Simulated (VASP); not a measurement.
# MgGe2 (R-3m) in VASP: further runs

MgGe2 is run at these levels: PBE; tasks: single point, relaxation of cell and atoms.

Everything below comes from runs of VASP 6.6.1. Logs are shortened: lines on timing, memory, paths and dates and some standing lists are left out, and cuts for length are marked.

## (1) The cell of the first run

Symmetry: R-3m, No. 166, trigonal system. The conventional cell has a = 3.982 Å, b = 3.982 Å, c = 14.125 Å, α = 90.00°, β = 90.00°, γ = 120.00°. Mg (site symmetry -3m) has 8 Ge at 2.90 to 2.94 Å within 3.8 Å. Within 3.4 Å of Ge (site symmetry 3m) lie 3 Ge at 2.58 Å and 4 Mg at 2.90 to 2.94 Å.

## (2) Single point, PBE

Contents of INCAR:

```
PREC = Accurate
ENCUT = 520
EDIFF = 1E-7
ISMEAR = 0
SIGMA = 0.1
LREAL = False
LASPH = True
NELM = 60
ALGO = Normal
ISIF = 2
LWAVE = False
LCHARG = True
GGA = PE
LELF = True
LVHAR = True
NBANDS = 22
```

Contents of KPOINTS:

```
regular mesh
0
Gamma
  6 6 6
```

Contents of POSCAR:

```
MgGe2
1.0
    1.9911346290      1.1495821141      4.7082026746
   -1.9911346290      1.1495821141      4.7082026746
    0.0000000000     -2.2991642281      4.7082026746
Mg Ge
1 2
Direct
    0.0000000000      0.0000000000      0.0000000000
    0.7917993236      0.7917993236      0.7917993236
    0.2082006764      0.2082006764      0.2082006764
```

Potentials or basis: VASP PAW PBE potentials, release 64 (Mg, Ge_d).

Command:

```sh
$ cat potpaw_PBE.64/Mg/POTCAR potpaw_PBE.64/Ge_d/POTCAR > POTCAR
$ mpirun -np 1 vasp_std > vasp.out
```

OUTCAR:

```text
PREC = Accurate
   ENCUT = 520
   EDIFF = 1E-7
   ISMEAR = 0
   LREAL = False
   LASPH = True
   NELM = 60
   ISIF = 2
   GGA = PE

 ion  position               nearest neighbor table
   1  0.000  0.000  0.000-   2 2.90   2 2.90   3 2.90   3 2.90   2 2.90   3 2.90   3 2.94   2 2.94

   2  0.792  0.792  0.792-   3 2.58   3 2.58   3 2.58   1 2.90   1 2.90   1 2.90   1 2.94
   3  0.208  0.208  0.208-   2 2.58   2 2.58   2 2.58   1 2.90   1 2.90   1 2.90   1 2.94

  LATTYP: Found a trigonal (rhomboedric) cell.
 ALAT       =     5.2395924052
 COS(alpha) =     0.7111740312

  Lattice vectors:

 A1 = (   1.9911346290,   1.1495821141,   4.7082026746)
 A2 = (  -1.9911346290,   1.1495821141,   4.7082026746)
 A3 = (   0.0000000000,  -2.2991642281,   4.7082026746)

Analysis of symmetry for initial positions (statically):
=====================================================================
 Subroutine PRICEL returns:
 Original cell was already a primitive cell.

 Routine SETGRP: Setting up the symmetry group for a
 trigonal (rhombohedral) supercell.

 Subroutine GETGRP returns: Found 12 space group operations
 (whereof 12 operations were pure point group operations)
 out of a pool of 12 trial point group operations.

The static configuration has the point symmetry D_3d.

Analysis of symmetry for dynamics (positions and initial velocities):
=====================================================================
 Subroutine PRICEL returns:
 Original cell was already a primitive cell.

 Routine SETGRP: Setting up the symmetry group for a
 trigonal (rhombohedral) supercell.

 Subroutine GETGRP returns: Found 12 space group operations
 (whereof 12 operations were pure point group operations)
 out of a pool of 12 trial point group operations.

The dynamic configuration has the point symmetry D_3d.

 Subroutine INISYM returns: Found 12 space group operations
 (whereof 12 operations are pure point group operations),
 and found     1 'primitive' translations

----------------------------------------------------------------------------------------

                                     Primitive cell

  volume of cell :      64.6617

  direct lattice vectors                    reciprocal lattice vectors
     1.991134629  1.149582114  4.708202675     0.251113105  0.144980219  0.070798425
    -1.991134629  1.149582114  4.708202675    -0.251113105  0.144980219  0.070798425
     0.000000000 -2.299164228  4.708202675     0.000000000 -0.289960438  0.070798425

  length of vectors
     5.239592405  5.239592405  5.239592405     0.298478597  0.298478597  0.298478597

  position of ions in fractional coordinates (direct lattice)
     0.000000000  0.000000000  0.000000000
     0.791799324  0.791799324  0.791799324
     0.208200676  0.208200676  0.208200676

  ion indices of the primitive-cell ions
   primitive index   ion index
                 1           1
                 2           2
                 3           3

----------------------------------------------------------------------------------------

 KPOINTS: regular mesh

Automatic generation of k-mesh.
 Grid dimensions read from file:
 generate k-points for:    6    6    6

 Generating k-lattice:

  Cartesian coordinates                     Fractional coordinates (reciprocal lattice)
     0.041852184  0.024163370  0.011799737     0.166666667  0.000000000  0.000000000
    -0.041852184  0.024163370  0.011799737     0.000000000  0.166666667  0.000000000
     0.000000000 -0.048326740  0.011799737    -0.000000000 -0.000000000  0.166666667

  Length of vectors
     0.049746433  0.049746433  0.049746433

  Shift w.r.t. Gamma in fractional coordinates (k-lattice)
     0.000000000  0.000000000  0.000000000

 Subroutine IBZKPT returns following result:
 ===========================================

 Found     32 irreducible k-points:

 Following reciprocal coordinates:
            Coordinates               Weight
  0.000000  0.000000  0.000000      1.000000
  0.166667 -0.000000  0.000000      6.000000
  0.333333 -0.000000  0.000000      6.000000
  0.500000 -0.000000  0.000000      3.000000
  0.166667  0.166667  0.000000      6.000000
  0.333333  0.166667  0.000000     12.000000
[... 16 lines left out ...]
  0.500000  0.500000  0.166667      6.000000
 -0.333333  0.500000  0.166667     12.000000
 [... further k-points ...]
   k-points           NKPTS =     32   k-points in BZ     NKDIM =     32   number of bands    NBANDS=     22
   number of dos      NEDOS =    301   number of ions     NIONS =      3
   total plane-waves  NPLWV =  64000
   dimension x,y,z NGX =    40 NGY =   40 NGZ =   40
   dimension x,y,z NGXF=    80 NGYF=   80 NGZF=   80
   ions per type =               1   2
   NGX,Y,Z   is equivalent  to a cutoff of  12.69, 12.69, 12.69 a.u.
   NGXF,Y,Z  is equivalent  to a cutoff of  25.38, 25.38, 25.38 a.u.
 SYSTEM =  unknown system
   PREC   = accura    normal or accurate (medium, high low for compatibility)
   ISTART =      0    job   : 0-new  1-cont  2-samecut
   ICHARG =      2    charge: 1-file 2-atom 10-const
   ISPIN  =      1    spin polarized calculation?
   LNONCOLLINEAR =      F non collinear calculations
   LSORBIT =      F    spin-orbit coupling
   LASPH  =      T    aspherical Exc in radial PAW
   ENCUT  =  520.0 eV  38.22 Ry    6.18 a.u.   9.74  9.74  9.74*2*pi/ulx,y,z
   NELM   =     60;   NELMIN=  2; NELMDL= -5     # of ELM steps
   EDIFF  = 0.1E-06   stopping-criterion for ELM
   LREAL  =      F    real-space projection
   EDIFFG = 0.1E-05   stopping-criterion for IOM
   NSW    =      0    number of steps for IOM
   IBRION =     -1    ionic relax: 0-MD 1-quasi-New 2-CG
   NFREE  =      0    steps in history (QN), initial steepest desc. (CG)
   ISIF   =      2    stress and relaxation
   ISYM   =      2    0-nonsym 1-usesym 2-fastsym
   POTIM  = 0.5000    time-step for ionic-motion
   TEBEG  =    0.0;   TEEND  =   0.0 temperature during run
   PSTRESS=    0.0 pullay stress
   NELECT =      30.0000    total number of electrons
   NUPDOWN=      -1.0000    fix difference up-down
   EMIN   =  10.00;   EMAX   =-10.00  energy-range for DOS
   EFERMI =   0.00;   METHOD = LEGACY
   ISMEAR =     0;   SIGMA  =   0.10  broadening in eV -4-tet -1-fermi 0-gaus
   EFERMI_NEDOS =   21; number of points for ismear=-14 and -15
   IALGO  =     38    algorithm
   IMIX   =      4    mixing-type and parameters
     AMIX     =   0.40;   BMIX     =  1.00
     AMIX_MAG =   1.60;   BMIX_MAG =  1.00
  volume/ion in A,a.u.               =      21.55       145.45
  Fermi-wavevector in a.u.,A,eV,Ry     =   1.267359  2.394961 21.853654  1.606198
  Thomas-Fermi vector in A             =   2.400511
   LORBIT       =      0    0 simple, 1 ext, 2 COOP (PROOUT), +10 PAW based schemes
   GGA     = PE    functional components
   LHFCALC =     F    Hartree Fock is set to
   AEXX    =    0.0000 exact exchange contribution
   IVDW    =     0    specifies the selected vdW correction
   LEPSILON=     F    determine dielectric tensor
   LRPA    =     F    only Hartree local field effects (RPA)
 non-spin polarized calculation
 Gauss-broadening in eV      SIGMA  =   0.10
  energy-cutoff  :      520.00
  volume of cell :       64.66
 maximum number of plane-waves:      1763
   NGX = 19   NGY = 19   NGZ = 19

 number of electron      29.9999995 magnetization

 Free energy of the ion-electron system (eV)
  ---------------------------------------------------
  ext. energy  EPLUGINS =         0.00000000
  ---------------------------------------------------
  free energy    TOTEN  =       -10.64869965 eV

  energy without entropy =      -10.64333477  energy(sigma->0) =      -10.64601721

 E-fermi :   4.5530     XC(G=0):  -9.7604

 val. band max:        4.5368091807   @ k =   0.3333  -0.0000   0.0000
 cond. band min:       4.7201254375   @ k =  -0.3333   0.5000   0.3333
 fundamental gap:      0.1833162568
 Fermi energy:         4.5530167601

 k-point     1 :       0.0000    0.0000    0.0000
  band No.  band energies     occupation
      1     -19.9831      2.00000
      2     -19.9831      2.00000
      3     -19.9219      2.00000
      4     -19.9219      2.00000
      5     -19.8888      2.00000
      6     -19.8260      2.00000
[... 14 lines left out ...]
     21      10.1808      0.00000
     22      11.9511      0.00000

 k-point     2 :       0.1667   -0.0000    0.0000
  band No.  band energies     occupation
      1     -19.9824      2.00000
      2     -19.9746      2.00000
      3     -19.9197      2.00000
      4     -19.9122      2.00000
      5     -19.8835      2.00000
      6     -19.8330      2.00000
[... 14 lines left out ...]
     21      10.1933      0.00000
     22      12.8376      0.00000

 k-point     3 :       0.3333   -0.0000    0.0000
  band No.  band energies     occupation
      1     -19.9799      2.00000
      2     -19.9502      2.00000
      3     -19.9189      2.00000
      4     -19.8889      2.00000
      5     -19.8733      2.00000
      6     -19.8480      2.00000
[... 14 lines left out ...]
     21      12.3855      0.00000
     22      12.4683      0.00000

 k-point     4 :       0.5000   -0.0000    0.0000
  band No.  band energies     occupation
      1     -19.9782      2.00000
      2     -19.9256      2.00000
      3     -19.9188      2.00000
      4     -19.8940      2.00000
      5     -19.8669      2.00000
      6     -19.8516      2.00000
[... 14 lines left out ...]
     21      14.7841      0.00000
     22      15.2200      0.00000

 k-point     5 :       0.1667    0.1667    0.0000
  band No.  band energies     occupation
      1     -19.9826      2.00000
      2     -19.9742      2.00000
      3     -19.9198      2.00000
      4     -19.9121      2.00000
      5     -19.8836      2.00000
      6     -19.8327      2.00000
[... 417 lines left out ...]
 k-point    22 :      -0.1667    0.3333    0.1667
  band No.  band energies     occupation
      1     -19.9812      2.00000
      2     -19.9281      2.00000
      3     -19.9088      2.00000
      4     -19.8910      2.00000
      5     -19.8727      2.00000
      6     -19.8501      2.00000
[... 14 lines left out ...]
     21      12.2450      0.00000
     22      14.1823      0.00000

 k-point    23 :       0.5000    0.5000    0.1667
  band No.  band energies     occupation
      1     -19.9802      2.00000
      2     -19.9491      2.00000
      3     -19.9190      2.00000
      4     -19.8888      2.00000
      5     -19.8728      2.00000
      6     -19.8476      2.00000
[... 14 lines left out ...]
     21      11.7808      0.00000
     22      11.8309      0.00000

 k-point    24 :      -0.3333    0.5000    0.1667
  band No.  band energies     occupation
      1     -19.9811      2.00000
      2     -19.9282      2.00000
      3     -19.9084      2.00000
      4     -19.8903      2.00000
      5     -19.8727      2.00000
      6     -19.8497      2.00000
[... 14 lines left out ...]
     21      11.7049      0.00000
     22      12.0895      0.00000

 [... further k-points ...]

------------------------ aborting loop because EDIFF is reached ----------------------------------------

  FORCE on cell =-STRESS in cart. coord.  units (eV):
  Direction    XX          YY          ZZ          XY          YZ          ZX
  --------------------------------------------------------------------------------------
  -------------------------------------------------------------------------------------
  Total        0.0569992      0.0569992      0.0145422     -0.0000000      0.0000000      0.0000000
  in kB        1.4123179      1.4123179      0.3603252     -0.0000000      0.0000000      0.0000000
  external PRESSURE =       1.0616537 kB  Pullay stress =       0.0000000 kB

 VOLUME and BASIS-vectors are now :
 -----------------------------------------------------------------------------
  energy-cutoff  :      520.00
  volume of cell :       64.66
      direct lattice vectors                 reciprocal lattice vectors
     1.991134629  1.149582114  4.708202675     0.251113105  0.144980219  0.070798425
    -1.991134629  1.149582114  4.708202675    -0.251113105  0.144980219  0.070798425
     0.000000000 -2.299164228  4.708202675     0.000000000 -0.289960438  0.070798425

 POSITION                                       TOTAL-FORCE (eV/Angst)
 -----------------------------------------------------------------------------------
      0.00000      0.00000      0.00000         0.000000     -0.000000      0.000000
      0.00000      0.00000     11.18386         0.000000     -0.000000     -0.059067
      0.00000      0.00000      2.94075         0.000000      0.000000      0.059067
 -----------------------------------------------------------------------------------
    total drift:                               -0.000000      0.000000     -0.000000

  FREE ENERGIE OF THE ION-ELECTRON SYSTEM (eV)
  ---------------------------------------------------
  free  energy   TOTEN  =       -10.6486996521 eV

  energy  without entropy=      -10.6433347663  energy(sigma->0) =      -10.64601721
```

It took 40 s on 1 thread of Intel Xeon 6975P-C (Granite Rapids), shared host; peak memory 0.24 GiB.

Results:

| Item | Value |
| --- | --- |
| Free energy | -10.6487 eV |
| Pressure | 0.1 GPa |
| Largest force | 0.059 eV/Å |
| Band gap on the k mesh | zero (bands 15 and 16 overlap by 0.99 eV) |

Forces on the atoms (eV/Å):
```
Mg   0.000  0.000  0.000
Ge   0.000  0.000 -0.059
Ge   0.000  0.000  0.059
```

[end of part 1 of 2]
